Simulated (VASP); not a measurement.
Input of a VASP 6.6.1 run:

POSCAR

```
C
1.0
    0.0000000000      1.7801241411      1.7801241411
    1.7801241411      0.0000000000      1.7801241411
    1.7801241411      1.7801241411      0.0000000000
C
2
Direct
    0.0000000000      0.0000000000      0.0000000000
    0.2500000000      0.2500000000      0.2500000000
```

Contents of INCAR.step1:

```
ALGO = Normal ; EDIFF = 1E-8
ENCUT = 500 ; ISMEAR = 0
LASPH = True ; LCHARG = False
LMIXTAU = True ; LREAL = False
LWAVE = True ; METAGGA = R2SCAN
NELM = 100 ; PREC = Accurate
SIGMA = 0.01
```

File INCAR.step2:

```
ALGO = Exact ; EDIFF = 1E-8
ENCUT = 500 ; ISMEAR = 0
ISTART = 1 ; LASPH = True
LCHARG = False ; LMIXTAU = True
LOPTICS = True ; LREAL = False
LWAVE = True ; METAGGA = R2SCAN
NBANDS = 34 ; NELM = 1
PREC = Accurate ; SIGMA = 0.01
```

The input INCAR.step3:

```
ALGO = EVGW0 ; EDIFF = 1E-8
ENCUT = 500 ; ENCUTGW = 150.0
ISMEAR = 0 ; ISTART = 1
LASPH = True ; LCHARG = False
LMIXTAU = True ; LREAL = False
LWAVE = False ; METAGGA = R2SCAN
NBANDS = 34 ; NBANDSGW = 12
NELMGW = 1 ; NOMEGA = 48
PREC = Accurate ; PRECFOCK = Fast
SIGMA = 0.01
```

The input KPOINTS:

```
k-points
0
Gamma
  6 6 6
```

Potentials or basis: VASP PAW PBE potentials, release 64 (C_GW).

The run is started by

```bash
$ cat potpaw_PBE.64/C_GW/POTCAR > POTCAR
$ cp INCAR.step1 INCAR
$ mpirun -np 1 vasp_std > vasp.out
$ cp INCAR.step2 INCAR
$ mpirun -np 1 vasp_std > vasp.out
$ cp INCAR.step3 INCAR
$ mpirun -np 1 vasp_std > vasp.out
```

(1) What does it give for the quasiparticle gap?

(2) Estimate the least direct quasiparticle gap.

(3) Estimate the band gap on the k mesh, mean-field level.

Results:

(1) 5.58 eV.

(2) 7.44 eV.

(3) 4.35 eV, indirect (least direct gap 5.85 eV).

Caveat: the k points lie up to 0.51 Å⁻¹ apart; bands, screening cutoff and mesh are small and nothing is extrapolated, so the quasiparticle values aren't converged.

The VASP run behind this (2 atoms in its input) took 57 s (wall time) on one MPI rank of Intel Xeon 6975P-C. The host was shared with other jobs, which can slow a run.
